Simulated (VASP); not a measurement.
# Si3N4 (P-1) in VASP: single point with PBE

Aim: the single point of Si3N4 with PBE.

Program: VASP 6.6.1. These are calculated values, not measurements. Logs are shortened: lines on timing, memory, paths and dates and some standing lists are left out, and cuts for length are marked.

### Step 1. The cell of the first run

The typed cell holds 14 atoms: a = 7.663 Å, b = 7.663 Å, c = 2.926 Å, α = 90.00°, β = 90.00°, γ = 120.00°.

### Step 2. Single point, PBE

Contents of INCAR:

```
SYSTEM = Si3N4
PREC     = Accurate       ! precision mode
ENCUT    = 600            ! plane-wave cutoff, eV
EDIFF    = 1E-6           ! SCF threshold, eV
ISMEAR   = -1             ! smearing method
SIGMA    = 0.01           ! smearing width, eV
LREAL    = .FALSE.        ! projectors in reciprocal space
LASPH    = .TRUE.         ! aspherical terms in the spheres
NELM     = 120            ! most SCF steps
ALGO     = Normal         ! electronic algorithm
ISIF     = 2              ! what is computed and relaxed
LWAVE    = .FALSE.        ! write WAVECAR
LCHARG   = .FALSE.        ! write CHGCAR
GGA      = PE             ! functional
NBANDS   = 45             ! bands
GGA_COMPAT= .FALSE.
```

Contents of KPOINTS:

```
regular mesh
0
G
  1 1 2
  0 0 0
```

Contents of POSCAR:

```
Si3N4
1.0
    7.6633883300      0.0000000000      0.0000000000
   -3.8316941700      6.6366889800      0.0000000000
    0.0000000000      0.0000000000      2.9261390000
Si N
6 8
Direct
    0.2322653823      0.8259746528      0.7494946880
    0.4058923794      0.2317096944      0.2527049467
    0.8253894001      0.5932134239      0.2522027582
    0.1746105999      0.4067865761      0.7477972418
    0.5941076206      0.7682903056      0.7472950533
    0.7677346177      0.1740253472      0.2505053120
    0.3339298775      0.6672247687      0.7428899807
    0.6660701225      0.3327752313      0.2571100193
    0.9695678155      0.6690730697      0.7523557260
    0.2994900953      0.9703015574      0.2502739288
    0.6703706277      0.7000641563      0.2476635027
    0.3296293723      0.2999358437      0.7523364973
    0.0304321845      0.3309269303      0.2476442740
    0.7005099047      0.0296984426      0.7497260712
```

Potentials or basis: VASP PAW PBE potentials, release 64 (Si, N).

The run is started by

```bash
cat potpaw_PBE.64/Si/POTCAR potpaw_PBE.64/N/POTCAR > POTCAR
mpirun -np 1 vasp_std > vasp.out
```

OUTCAR:

```text
SYSTEM = Si3N4
   PREC = Accurate
   ENCUT = 600
   EDIFF = 1E-6
   ISMEAR = -1
   LREAL = .FALSE.
   LASPH = .TRUE.
   NELM = 120
   ISIF = 2
   GGA = PE

 ion  position               nearest neighbor table
   1  0.232  0.826  0.749-   7 1.74  10 1.75  10 1.75   9 1.75   4 3.02   5 3.02   2 3.07   3 3.08
                             2 3.08   3 3.08
   2  0.406  0.232  0.253-   8 1.74  10 1.74  12 1.75  12 1.75   3 3.02   6 3.02   1 3.07   4 3.07
                             1 3.08   4 3.08
   3  0.825  0.593  0.252-   8 1.74  11 1.75   9 1.75   9 1.75   6 3.02   2 3.02   5 3.07   1 3.08
                             5 3.08   1 3.08
   4  0.175  0.407  0.748-   7 1.74  12 1.75  13 1.75  13 1.75   1 3.02   5 3.02   2 3.07   6 3.08
                             2 3.08   6 3.08
   5  0.594  0.768  0.747-   7 1.74  14 1.74  11 1.75  11 1.75   4 3.02   1 3.02   6 3.07   3 3.07
                             6 3.08   3 3.08
   6  0.768  0.174  0.251-   8 1.74  14 1.75  14 1.75  13 1.75   3 3.02   2 3.02   5 3.07   4 3.08
                             5 3.08   4 3.08
   7  0.334  0.667  0.743-   5 1.74   1 1.74   4 1.74
   8  0.666  0.333  0.257-   2 1.74   6 1.74   3 1.74
   9  0.970  0.669  0.752-   3 1.75   3 1.75   1 1.75
  10  0.299  0.970  0.250-   2 1.74   1 1.75   1 1.75
  11  0.670  0.700  0.248-   3 1.75   5 1.75   5 1.75
  12  0.330  0.300  0.752-   4 1.75   2 1.75   2 1.75
  13  0.030  0.331  0.248-   4 1.75   4 1.75   6 1.75
  14  0.701  0.030  0.750-   5 1.74   6 1.75   6 1.75

  LATTYP: Found a hexagonal cell.
 ALAT       =     7.6633883300
 C/A-ratio  =     0.3818335799

  Lattice vectors:

 A1 = (   7.6633883300,   0.0000000000,   0.0000000000)
 A2 = (  -3.8316941700,   6.6366889800,   0.0000000000)
 A3 = (   0.0000000000,   0.0000000000,   2.9261390000)

Analysis of symmetry for initial positions (statically):
=====================================================================
 Subroutine PRICEL returns:
 Original cell was already a primitive cell.

 Routine SETGRP: Setting up the symmetry group for a
 hexagonal supercell.

 Subroutine GETGRP returns: Found  2 space group operations
 (whereof  2 operations were pure point group operations)
 out of a pool of 24 trial point group operations.

The static configuration has the point symmetry S_2 .

Analysis of symmetry for dynamics (positions and initial velocities):
=====================================================================
 Subroutine PRICEL returns:
 Original cell was already a primitive cell.

[... 130 lines left out ...]
  Fermi-wavevector in a.u.,A,eV,Ry     =   1.235698  2.335131 20.775416  1.526950
  Thomas-Fermi vector in A             =   2.370337
   LORBIT       =      0    0 simple, 1 ext, 2 COOP (PROOUT), +10 PAW based schemes
   GGA     = PE    functional components
   LHFCALC =     F    Hartree Fock is set to
   AEXX    =    0.0000 exact exchange contribution
   IVDW    =     0    specifies the selected vdW correction
   LEPSILON=     F    determine dielectric tensor
   LRPA    =     F    only Hartree local field effects (RPA)
 non-spin polarized calculation
  energy-cutoff  :      600.00
  volume of cell :      148.82
 maximum number of plane-waves:      4980
 NGX is ok and might be reduce to    64

 number of electron      63.9999998 magnetization

 Free energy of the ion-electron system (eV)
  ---------------------------------------------------
  ext. energy  EPLUGINS =         0.00000000
  ---------------------------------------------------
  free energy    TOTEN  =      -112.31950019 eV

  energy without entropy =     -112.31950019  energy(sigma->0) =     -112.31950019

 E-fermi :   6.7058     XC(G=0): -10.6812

 val. band max:        6.4587893564   @ k =   0.0000   0.0000   0.0000
 cond. band min:      10.8203747360   @ k =   0.0000   0.0000   0.0000
 fundamental gap:      4.3615853797
 Fermi energy:         6.7057901675

 k-point     1 :       0.0000    0.0000    0.0000
  band No.  band energies     occupation
      1     -11.4532      2.00000
      2     -10.0395      2.00000
      3     -10.0078      2.00000
      4      -9.3843      2.00000
      5      -9.2758      2.00000
      6      -9.2464      2.00000
[... 36 lines left out ...]
     43      15.1467      0.00000
     44      15.9460      0.00000

 k-point     2 :       0.0000    0.0000    0.5000
  band No.  band energies     occupation
      1      -9.0832      2.00000
      2      -9.0640      2.00000
      3      -8.3099      2.00000
      4      -8.3096      2.00000
      5      -8.2823      2.00000
      6      -8.2736      2.00000
[... 36 lines left out ...]
     43      14.6943      0.00000
     44      14.7258      0.00000
 [bands above 44 left out]

------------------------ aborting loop because EDIFF is reached ----------------------------------------

  FORCE on cell =-STRESS in cart. coord.  units (eV):
  Direction    XX          YY          ZZ          XY          YZ          ZX
  --------------------------------------------------------------------------------------
  -------------------------------------------------------------------------------------
  Total       -4.5447544     -4.1305454      8.3079732     -0.1463071     -0.1042294     -0.1067002
  in kB      -48.9275813    -44.4683205     89.4413650     -1.5751026     -1.1221057     -1.1487050
  external PRESSURE =      -1.3181789 kB  Pullay stress =       0.0000000 kB

 VOLUME and BASIS-vectors are now :
 -----------------------------------------------------------------------------
  energy-cutoff  :      600.00
  volume of cell :      148.82
      direct lattice vectors                 reciprocal lattice vectors
     7.663388330  0.000000000  0.000000000     0.130490582  0.075338772  0.000000000
    -3.831694170  6.636688980  0.000000000     0.000000000  0.150677545  0.000000000
     0.000000000  0.000000000  2.926139000     0.000000000  0.000000000  0.341747265

 POSITION                                       TOTAL-FORCE (eV/Angst)
 -----------------------------------------------------------------------------------
     -1.38494      5.48174      2.19313        -0.168805      0.190607      0.039230
      2.22267      1.53779      0.73945        -0.335034      0.171746     -0.024996
      4.05227      3.93697      0.73798         0.250721      0.207287     -0.009943
     -0.22057      2.69972      2.18816        -0.250721     -0.207287      0.009943
      1.60902      5.09890      2.18669         0.335034     -0.171746      0.024996
      5.21664      1.15495      0.73301         0.168805     -0.190607     -0.039230
      0.00243      4.42816      2.17380        -0.031886     -0.003231      0.102307
      3.82926      2.20853      0.75234         0.031886      0.003231     -0.102307
      4.86649      4.44043      2.20150        -0.375088     -0.104435     -0.047002
     -1.42279      6.43959      0.73234        -0.033823     -0.577849     -0.037917
      2.45488      4.64611      0.72470        -0.430206      0.314217      0.030734
      1.37682      1.99058      2.20144         0.430206     -0.314217     -0.030734
     -1.03480      2.19626      0.72464         0.375088      0.104435      0.047002
      5.25448      0.19710      2.19380         0.033823      0.577849      0.037917
 -----------------------------------------------------------------------------------
    total drift:                                0.000000      0.000000     -0.000000

  FREE ENERGIE OF THE ION-ELECTRON SYSTEM (eV)
  ---------------------------------------------------
  free  energy   TOTEN  =      -112.3195001857 eV

  energy  without entropy=     -112.3195001857  energy(sigma->0) =     -112.31950019
```

OSZICAR:

```text
N       E                     dE             d eps       ncg     rms          rms(c)
DAV:   1     0.307873258791E+03    0.30787E+03   -0.34241E+04   180   0.148E+03
DAV:   2    -0.104225673506E+03   -0.41210E+03   -0.39082E+03   238   0.300E+02
DAV:   3    -0.129225000214E+03   -0.24999E+02   -0.24817E+02   224   0.800E+01
DAV:   4    -0.129612452534E+03   -0.38745E+00   -0.38621E+00   224   0.102E+01
DAV:   5    -0.129622609096E+03   -0.10157E-01   -0.10142E-01   232   0.158E+00    0.292E+01
DAV:   6    -0.112409522025E+03    0.17213E+02   -0.61144E+01   219   0.329E+01    0.129E+01
DAV:   7    -0.112353104073E+03    0.56418E-01   -0.33406E+00   224   0.823E+00    0.625E+00
DAV:   8    -0.112313485568E+03    0.39619E-01   -0.18191E-01   216   0.222E+00    0.211E+00
DAV:   9    -0.112316237584E+03   -0.27520E-02   -0.42407E-02   232   0.104E+00    0.327E-01
DAV:  10    -0.112318669387E+03   -0.24318E-02   -0.43784E-03   216   0.284E-01    0.169E-01
DAV:  11    -0.112319457252E+03   -0.78786E-03   -0.10938E-03   200   0.172E-01    0.264E-02
DAV:  12    -0.112319478078E+03   -0.20826E-04   -0.45140E-05   224   0.376E-02    0.117E-02
DAV:  13    -0.112319495745E+03   -0.17667E-04   -0.18683E-05   216   0.199E-02    0.520E-03
DAV:  14    -0.112319499212E+03   -0.34671E-05   -0.25906E-06   184   0.882E-03    0.284E-03
DAV:  15    -0.112319500219E+03   -0.10066E-05   -0.16377E-06   152   0.530E-03    0.203E-03
DAV:  16    -0.112319500186E+03    0.33398E-07   -0.11214E-07   136   0.221E-03
   1 F= -.11231950E+03 E0= -.11231950E+03  d E =-.481754E-11
```

stdout:

```text
POSCAR found type information on POSCAR SiN
 POSCAR found :  2 types and      14 ions
 scaLAPACK will be used
 LDA part: xc-table for (Slater+PW92), standard interpolation
 POSCAR, INCAR and KPOINTS ok, starting setup
 FFT: planning ... GRIDC
 FFT: planning ... GRID_SOFT
 FFT: planning ... GRID
 WAVECAR not read
 entering main loop
```

Run time: 29 s. Hardware: 1 thread of Intel Xeon 8481C, shared host; peak memory 0.29 GiB.

What came out:

```
Free energy            : -112.3195 eV
Pressure               : -0.1 GPa
Largest force          : 0.580 eV/Å
Band gap on the k mesh : 4.36 eV
```

Forces on the atoms (eV/Å):
```
Si  -0.169  0.191  0.039
Si  -0.335  0.172 -0.025
Si   0.251  0.207 -0.010
Si  -0.251 -0.207  0.010
Si   0.335 -0.172  0.025
Si   0.169 -0.191 -0.039
N   -0.032 -0.003  0.102
N    0.032  0.003 -0.102
N   -0.375 -0.104 -0.047
N   -0.034 -0.578 -0.038
N   -0.430  0.314  0.031
N    0.430 -0.314 -0.031
N    0.375  0.104  0.047
N    0.034  0.578  0.038
```

Levels at points of the mesh, in eV from the valence-band top:
```csv
k point,band 30,band 31,band 32,band 33,band 34,band 35
"(0.00, 0.00, 0.00)",-0.27,-0.22,0.00,4.36,4.72,4.89
"(0.00, 0.00, 0.50)",-1.41,-1.16,-1.15,4.74,4.75,4.76
```

Caveat: the k points lie up to 1.07 Å⁻¹ apart. A k mesh can miss the band edges.
